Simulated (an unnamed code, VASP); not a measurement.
## Ba in VASP and in the unnamed code

```
Ba
1.0
     4.50548    0.00000    0.00000
    -2.25274    3.90186    0.00000
     0.00000    0.00000    7.39149
Ba
2
Direct
  0.33333 0.66667 0.25000
  0.66667 0.33333 0.75000
```

Alike in both runs: task single point; functional revPBE; k mesh 9 × 9 × 5; occupations fermi-dirac, width 0.1 eV; no spin polarisation.

```csv
,VASP,unnamed code
version,VASP 6.6.1,unnamed code
potentials or method,"VASP PAW PBE potentials, release 64 (Ba_sv)","plane waves (420 eV) with PAW, scalar-relativistic"
plane-wave cutoff (eV),520,420
valence electrons in the cell,20,20
```

|  | VASP | unnamed code | unnamed code less VASP |
| --- | --- | --- | --- |
| pressure (GPa) | 0.4 | 0.4 | -0.04 |

VASP's potentials were made for PBE, not for revPBE.

Neither program's run includes spin-orbit coupling.
